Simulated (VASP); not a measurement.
A run of VASP 6.6.1 is set up as follows.

The input INCAR:

```
SYSTEM = MnH4
ALGO = Normal
EDIFF = 1E-6
ENCUT = 500
GGA = PE
GGA_COMPAT = .FALSE.
ISIF = 2
ISMEAR = 0
ISPIN = 2
LASPH = .TRUE.
LCHARG = .FALSE.
LMAXMIX = 4
LORBIT = 11
LREAL = .FALSE.
LWAVE = .FALSE.
MAGMOM = 4 4 0 0 0 0 0 0 0 0
NBANDS = 32
NELM = 200
PREC = Accurate
SIGMA = 0.15
```

The input KPOINTS:

```
k-points
0
G
  3 3 3
  0 0 0
```

File POSCAR:

```
MnH4
1.0
    0.0000000000      3.2048051766      3.2048051766
    3.2048051766      0.0000000000      3.2048051766
    3.2048051766      3.2048051766      0.0000000000
Mn H
2 8
Direct
    0.0000000000      0.0000000000      0.0000000000
    0.5000000000      0.5000000000      0.5000000000
    0.1406406036      0.1406406036      0.1406406036
    0.1406406036      0.1406406036      0.5780781891
    0.1406406036      0.5780781891      0.1406406036
    0.5780781891      0.1406406036      0.1406406036
    0.8593593964      0.8593593964      0.4219218109
    0.8593593964      0.8593593964      0.8593593964
    0.8593593964      0.4219218109      0.8593593964
    0.4219218109      0.8593593964      0.8593593964
```

Potentials or basis: VASP PAW PBE potentials, release 64 (Mn_pv, H).

Launch:

```console
$ cat potpaw_PBE.64/Mn_pv/POTCAR potpaw_PBE.64/H/POTCAR > POTCAR
$ mpirun -np 1 vasp_std > vasp.out
```

Q: What does it give for the pressure?

A: -1.9 GPa.

Q: Estimate the net moment.

A: 3.92 μB per cell.

Forces in eV/Å, atoms in the order of the input:
```
Mn   0.000  0.000  0.000
Mn   0.000  0.000  0.000
H   -0.015 -0.015 -0.015
H    0.015  0.015 -0.015
H    0.015 -0.015  0.015
H   -0.015  0.015  0.015
H   -0.015 -0.015  0.015
H    0.015  0.015  0.015
H   -0.015  0.015 -0.015
H    0.015 -0.015 -0.015
```

Caveat: the k points lie up to 0.57 Å⁻¹ apart.

Cost: the PBE single point behind this (10 atoms in its input) took 60 s (wall time) on one MPI rank of Intel Xeon 8259CL. The host was shared, so the time is rough.
